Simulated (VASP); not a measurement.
# WF3 in VASP: single point with PBE

Aim: the single point of WF3 with PBE.

Everything below comes from runs of VASP 6.6.1. Logs are shortened: lines on timing, memory, paths and dates and some standing lists are left out, and cuts for length are marked.

## Step 1: The cell of the first run

The typed cell holds 4 atoms: a = 3.821 Å, b = 3.821 Å, c = 4.060 Å, α = 91.02°, β = 91.02°, γ = 113.78°.

The cell was generated, and may not be a known phase.

## Step 2: Single point, PBE

Input file INCAR:

```
SYSTEM = WF3
ALGO = Normal
EDIFF = 1E-6
ENCUT = 600
GGA = PE
GGA_COMPAT = .FALSE.
ISIF = 2
ISMEAR = 0
LASPH = .TRUE.
LCHARG = .TRUE.
LELF = .TRUE.
LREAL = .FALSE.
LVHAR = .TRUE.
LWAVE = .FALSE.
NBANDS = 26
NELM = 120
PREC = Accurate
SIGMA = 0.2
```

Input file KPOINTS:

```
k-points
0
G
  6 6 4
  0 0 0
```

Input file POSCAR:

```
WF3
1.0
    2.0872961055     -3.2010147874     -0.0236003448
    2.0872961055      3.2010147874     -0.0236003448
   -0.0867069012      0.0000000000      4.0589501307
W F
1 3
Direct
    0.5711959777      0.5711959777      1.0250634975
    0.8955898034      0.2467895602      0.0250309377
    0.2467895602      0.8955898034      0.0250309377
    0.5711971387      0.5711971387      0.5250302671
```

Potentials or basis: VASP PAW PBE potentials, release 64 (W_sv, F).

Command:

```console
$ cat potpaw_PBE.64/W_sv/POTCAR potpaw_PBE.64/F/POTCAR > POTCAR
$ mpirun -np 1 vasp_std > vasp.out
```

OUTCAR:

```text
SYSTEM = WF3
   EDIFF = 1E-6
   ENCUT = 600
   GGA = PE
   ISIF = 2
   ISMEAR = 0
   LASPH = .TRUE.
   LREAL = .FALSE.
   NELM = 120
   PREC = Accurate

 ion  position               nearest neighbor table
   1  0.571  0.571  0.025-   4 2.03   4 2.03   2 2.08   3 2.08   3 2.37   2 2.37   3 2.37   2 2.37

   2  0.896  0.247  0.025-   1 2.08   1 2.37   1 2.37
   3  0.247  0.896  0.025-   1 2.08   1 2.37   1 2.37
   4  0.571  0.571  0.525-   1 2.03   1 2.03

  LATTYP: Found a base centered monoclinic cell.
 ALAT       =     4.1748590435
 B/A-ratio  =     1.5334720306
 C/A-ratio  =     0.9724582543
 COS(beta)  =    -0.0326590235

  Lattice vectors:

 A1 = (   2.0872961055,  -3.2010147874,  -0.0236003448)
 A2 = (   2.0872961055,   3.2010147874,  -0.0236003448)
 A3 = (  -0.0867069012,   0.0000000000,   4.0589501307)

Analysis of symmetry for initial positions (statically):
=====================================================================
 Subroutine PRICEL returns:
 Original cell was already a primitive cell.

 Routine SETGRP: Setting up the symmetry group for a
 base centered monoclinic supercell.

 Subroutine GETGRP returns: Found  2 space group operations
 (whereof  2 operations were pure point group operations)
 out of a pool of  4 trial point group operations.

The static configuration has the point symmetry C_1h.

Analysis of symmetry for dynamics (positions and initial velocities):
=====================================================================
 Subroutine PRICEL returns:
 Original cell was already a primitive cell.

 Routine SETGRP: Setting up the symmetry group for a
 base centered monoclinic supercell.

 Subroutine GETGRP returns: Found  2 space group operations
 (whereof  2 operations were pure point group operations)
 out of a pool of  4 trial point group operations.

The dynamic configuration has the point symmetry C_1h.

 Subroutine INISYM returns: Found  2 space group operations
 (whereof  2 operations are pure point group operations),
 and found     1 'primitive' translations

----------------------------------------------------------------------------------------

                                     Primitive cell

  volume of cell :      54.2264

[... 83 lines left out ...]
   PREC   = accura    normal or accurate (medium, high low for compatibility)
   ISTART =      0    job   : 0-new  1-cont  2-samecut
   ICHARG =      2    charge: 1-file 2-atom 10-const
   ISPIN  =      1    spin polarized calculation?
   LNONCOLLINEAR =      F non collinear calculations
   LSORBIT =      F    spin-orbit coupling
   LASPH  =      T    aspherical Exc in radial PAW
   ENCUT  =  600.0 eV  44.10 Ry    6.64 a.u.   7.63  7.63  8.11*2*pi/ulx,y,z
   NELM   =    120;   NELMIN=  2; NELMDL= -5     # of ELM steps
   EDIFF  = 0.1E-05   stopping-criterion for ELM
   LREAL  =      F    real-space projection
   EDIFFG = 0.1E-04   stopping-criterion for IOM
   NSW    =      0    number of steps for IOM
   IBRION =     -1    ionic relax: 0-MD 1-quasi-New 2-CG
   NFREE  =      0    steps in history (QN), initial steepest desc. (CG)
   ISIF   =      2    stress and relaxation
   ISYM   =      2    0-nonsym 1-usesym 2-fastsym
   POTIM  = 0.5000    time-step for ionic-motion
   TEBEG  =    0.0;   TEEND  =   0.0 temperature during run
   PSTRESS=    0.0 pullay stress
   NELECT =      35.0000    total number of electrons
   NUPDOWN=      -1.0000    fix difference up-down
   EMIN   =  10.00;   EMAX   =-10.00  energy-range for DOS
   EFERMI =   0.00;   METHOD = LEGACY
   ISMEAR =     0;   SIGMA  =   0.20  broadening in eV -4-tet -1-fermi 0-gaus
   EFERMI_NEDOS =   21; number of points for ismear=-14 and -15
   IALGO  =     38    algorithm
   IMIX   =      4    mixing-type and parameters
     AMIX     =   0.40;   BMIX     =  1.00
     AMIX_MAG =   1.60;   BMIX_MAG =  1.00
  volume/ion in A,a.u.               =      13.56        91.48
  Fermi-wavevector in a.u.,A,eV,Ry     =   1.414797  2.673578 27.234092  2.001649
  Thomas-Fermi vector in A             =   2.536302
   LORBIT       =      0    0 simple, 1 ext, 2 COOP (PROOUT), +10 PAW based schemes
   GGA     = PE    functional components
   LHFCALC =     F    Hartree Fock is set to
   AEXX    =    0.0000 exact exchange contribution
   IVDW    =     0    specifies the selected vdW correction
   LEPSILON=     F    determine dielectric tensor
   LRPA    =     F    only Hartree local field effects (RPA)
 non-spin polarized calculation
 Gauss-broadening in eV      SIGMA  =   0.20
  energy-cutoff  :      600.00
  volume of cell :       54.23
 maximum number of plane-waves:      1828
 NGX is ok and might be reduce to    32

 number of electron      34.9999985 magnetization

 Free energy of the ion-electron system (eV)
  ---------------------------------------------------
  ext. energy  EPLUGINS =         0.00000000
  ---------------------------------------------------
  free energy    TOTEN  =       -24.07088058 eV

  energy without entropy =      -23.99694256  energy(sigma->0) =      -24.03391157

 E-fermi :   5.0716     XC(G=0):  -9.8997

 val. band max:        5.0384957606   @ k =   0.5000   0.3333   0.5000
 cond. band min:       5.1276894700   @ k =   0.5000   0.5000   0.0000
 fundamental gap:      0.0891937094
 Fermi energy:         5.0715973428

 k-point     1 :       0.0000    0.0000    0.0000
  band No.  band energies     occupation
      1     -70.6429      2.00000
      2     -35.0228      2.00000
      3     -34.8289      2.00000
      4     -34.7709      2.00000
      5     -22.0095      2.00000
      6     -21.5817      2.00000
[... 685 lines left out ...]
     25      15.9413      0.00000
     26      16.7036      0.00000

 [... further k-points ...]
[... 5 lines left out ...]
  --------------------------------------------------------------------------------------
  -------------------------------------------------------------------------------------
  Total       -0.1215338      0.3998706      0.3631287      0.0000000      0.0000000     -0.0438323
  in kB       -3.5908486     11.8146123     10.7290328      0.0000000      0.0000000     -1.2950725
  external PRESSURE =       6.3175988 kB  Pullay stress =       0.0000000 kB

 VOLUME and BASIS-vectors are now :
 -----------------------------------------------------------------------------
  energy-cutoff  :      600.00
  volume of cell :       54.23
      direct lattice vectors                 reciprocal lattice vectors
     2.087296106 -3.201014787 -0.023600345     0.239602227 -0.156200466  0.005118360
     2.087296106  3.201014787 -0.023600345     0.239602227  0.156200466  0.005118360
    -0.086706901  0.000000000  4.058950131     0.002786285  0.000000000  0.246428647

 POSITION                                       TOTAL-FORCE (eV/Angst)
 -----------------------------------------------------------------------------------
      2.38234      0.00000      0.07477        -0.000155      0.000000     -0.004250
      2.38231     -2.07682      0.07464         0.000082     -0.110528      0.000473
      2.38231      2.07682      0.07464         0.000082      0.110528      0.000473
      2.33899      0.00000      2.10411        -0.000009      0.000000      0.003304
 -----------------------------------------------------------------------------------
    total drift:                                0.000335     -0.000000      0.001201

  FREE ENERGIE OF THE ION-ELECTRON SYSTEM (eV)
  ---------------------------------------------------
  free  energy   TOTEN  =       -24.0708805753 eV

  energy  without entropy=      -23.9969425584  energy(sigma->0) =      -24.03391157
```

Wall time 38 s (1 thread of Intel Xeon 8481C, shared host); peak memory 0.22 GiB.

Results:

* Free energy: -24.0709 eV
* Pressure: 0.6 GPa
* Largest force: 0.111 eV/Å
* Band gap on the k mesh: zero (an odd number of electrons rules out a gap without spin polarisation)

Forces on the atoms (eV/Å):
```
W    0.000  0.000 -0.004
F    0.000 -0.111  0.000
F    0.000  0.111  0.000
F    0.000  0.000  0.003
```

Levels at points of the mesh, in eV from the Fermi level:
| k point | band 16 | band 17 | band 18 | band 19 | band 20 | band 21 |
| --- | --- | --- | --- | --- | --- | --- |
| (0.00, 0.00, 0.00) | -6.20 | -0.83 | -0.70 | 0.39 | 1.37 | 1.92 |
| (0.50, 0.00, 0.00) | -6.74 | -0.99 | -0.53 | -0.23 | 1.56 | 2.11 |
| (0.50, 0.50, 0.00) | -6.12 | -1.15 | -0.09 | 0.06 | 0.16 | 1.90 |
| (0.00, 0.00, 0.50) | -6.28 | 0.42 | 0.48 | 1.04 | 1.97 | 3.57 |
| (0.50, 0.00, 0.50) | -6.62 | -0.45 | 0.26 | 0.82 | 1.78 | 4.47 |
| (0.50, 0.50, 0.50) | -6.12 | 0.13 | 0.18 | 0.20 | 0.92 | 4.42 |

Caveat: the k points lie up to 0.39 Å⁻¹ apart, too coarse for converged energies and pressures of a metal; spin-orbit coupling is left out, which moves the levels of the heavy elements; an odd number of electrons without spin polarisation forces a metal; a magnetic or distorted state may lie lower.

The gap in the log of VASP goes by the Fermi energy; the results here count the filled bands.